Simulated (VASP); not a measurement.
Wanted: the native input for a VASP 6.6.1 run.

| Item | Value |
| --- | --- |
| Task | single point |
| Functional | PBEsol |
| Potentials or basis | VASP PAW PBE potentials, release 64 (Si, O, Ga_d) |
| Cutoff | 520 eV |
| k mesh | 1 × 1 × 1 |
| Occupations | fermi-dirac, width 0.05 eV |
| Spin | collinear spin |
| Starting moments | [0.0, 0.0, 0.0, 0.0, 0.0, 0.0, 0.0, 0.0, 0.0, 0.0, 0.0, 0.0, 0.0, 0.0, 0.0, 0.0, 0.0, 0.0, 0.0, 0.0, 0.0, 0.0, 0.0, 0.0, 1.0] μB |
| Dipole correction | no |
| Further INCAR settings | ALGO = Normal; EDIFF = 1e-06; NBANDS = 92 |

The structure of GaSi8O16 (a cell with a defect) lies in POSCAR:

```
GaSi8O16
1.0
    6.8758510000      0.0000000000      0.0000000000
    0.0000000000      7.0117040000      0.0000000000
    0.0000000000      0.0000000000      7.0126090000
Si O Ga
8 16 1
Direct
    0.7927745962      0.7636802694      0.7468689613
    0.0011634923      0.4142644926      0.9768546913
    0.4597394563      0.5443755184      0.5542445044
    0.2314040837      0.7208233548      0.1970878456
    0.7127117792      0.2584107943      0.2818637115
    0.9992363127     -0.0129212528      0.4485063975
    0.2608404400      0.1990814216      0.7263487812
    0.5416493173      1.0081857420     -0.0117502630
    0.2004842746      0.1148936122      0.5165267306
    0.8634276688      0.5351195658      0.8463896960
    0.7113010448      0.8594487160      0.9399354791
    0.5993003630      0.2085940878      0.0907365575
    0.1676447032      0.5588655768      0.0425091432
    0.0905197044      0.2384727022      0.8757225734
    0.0178305202      0.8552985123      0.2587909864
    0.5506082084      0.7068039381      0.6667276045
    0.3792112424      0.8866603610      0.1370103481
    0.8258904970      0.1484375267      0.4398077805
    0.2887933435      0.6198778499      0.3903254837
    0.6191379074      0.4490919754      0.3897836027
    0.4086330550      0.0514425595      0.8080587410
    0.9845326782      0.8838365111      0.6883600668
    0.8985215066      0.3573596375      0.1770239864
    0.3130812462      0.4160900118      0.6722747554
    0.9812312687      0.5585803394      0.4838284867
```

These files were run (other wordings do the same):

INCAR

```
ALGO = Normal
EDIFF = 1E-6
ENCUT = 520
GGA = PS
GGA_COMPAT = F
ISIF = 2
ISMEAR = -1
ISPIN = 2
LASPH = T
LCHARG = T
LELF = T
LORBIT = 11
LREAL = F
LVHAR = T
LWAVE = F
MAGMOM = 0 0 0 0 0 0 0 0 0 0 0 0 0 0 0 0 0 0 0 0 0 0 0 0 1
NBANDS = 92
NELM = 200
PREC = Accurate
SIGMA = 0.05
```

KPOINTS

```
k-points
0
Gamma
  1 1 1
```

Potentials or basis: VASP PAW PBE potentials, release 64 (Si, O, Ga_d).

Command:

```bash
$ cat potpaw_PBE.64/Si/POTCAR potpaw_PBE.64/O/POTCAR potpaw_PBE.64/Ga_d/POTCAR > POTCAR
$ mpirun -np 1 vasp_gam > vasp.out
```

It gave:

| Quantity | Value |
| --- | --- |
| Pressure | 5.1 GPa |
| Largest force | 5.349 eV/Å |
| Net moment | 0.99 μB per cell |
| Site moments | Si +0.09, +0.00, +0.01 (each value once); O +0.01, +0.00, +0.05, +0.03, +0.02, -0.00, +0.10 (each value once); Ga +0.16 μB |
| Valence electrons inside the program's atomic spheres | Si 1.55, 1.76, 1.66, 1.61, 1.70, 1.53, 1.72, 1.62; O 5.16, 5.18, 5.24, 5.22, 5.29, 5.11, 5.20, 5.17, 5.13, 5.28, 5.26 (each value once); Ga 11.51 |

Caveat: the k points lie up to 0.91 Å⁻¹ apart, too coarse for converged energies, forces and pressures; the atoms stand as in a frame of molecular dynamics; the PAW data sets were made with another functional, which shifts forces and pressure a little.

Wall time 75 s on 1 thread of Intel Xeon 8481C, with other jobs on the host, peak memory 0.49 GiB.
